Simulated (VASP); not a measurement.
TiB2:

```
Ti B
1.0
     3.00000    0.00000    0.00000
    -1.50000    2.59808    0.00000
     0.00000    0.00000    3.30000
Ti B
1 2
Direct
  0.00000 0.00000 0.00000
  0.33333 0.66667 0.50000
  0.66667 0.33333 0.50000
```

* Program: VASP 6.6.1
* Task: relaxation of cell and atoms
* Functional: PBEsol
* Potentials or basis: VASP PAW PBE potentials, release 64 (Ti_sv, B)
* Cutoff: 500 eV
* k mesh: 7 × 7 × 5
* Occupations: methfessel-paxton, width 0.05 eV
* Spin: no spin polarisation

At the start: pressure -3.9 GPa; volume 8.57 Å³/atom.

Q: How do energy, volume and symmetry change on relaxing?

A: Over 5 steps the energy falls by 16.0 meV/atom and the volume is 8.38 Å³/atom (-2.3 %); space group P6/mmm (No. 191, to 0.1 Å) before and after.

Step by step:
```csv
step,energy change (eV),largest force (eV/Å),pressure (GPa),volume (Å³)
1,0.0000,0.0000,-3.93,25.72
2,-0.0463,0.0000,2.41,24.93
3,-0.0464,0.0000,2.12,24.96
4,-0.0467,0.0000,-1.83,25.30
5,-0.0481,0.0000,0.08,25.14
```

Final structure:
```
Ti B
1.0
     3.02241    0.00000    0.00000
    -1.51121    2.61749    0.00000
     0.00000    0.00000    3.17749
Ti B
1 2
Direct
  0.00000 0.00000 0.00000
  0.33333 0.66667 0.50000
  0.66667 0.33333 0.50000
```

Caveat: the k points lie up to 0.40 Å⁻¹ apart in the final cell; the PAW data sets were made with another functional, which shifts forces and pressure a little.

Time and hardware: the PBEsol cell relaxation behind this (3 atoms in its input) needed 22 s on one MPI rank of Intel Xeon 8481C. Command: `mpirun -np 1 vasp_std > vasp.out`. The host was shared with other jobs.
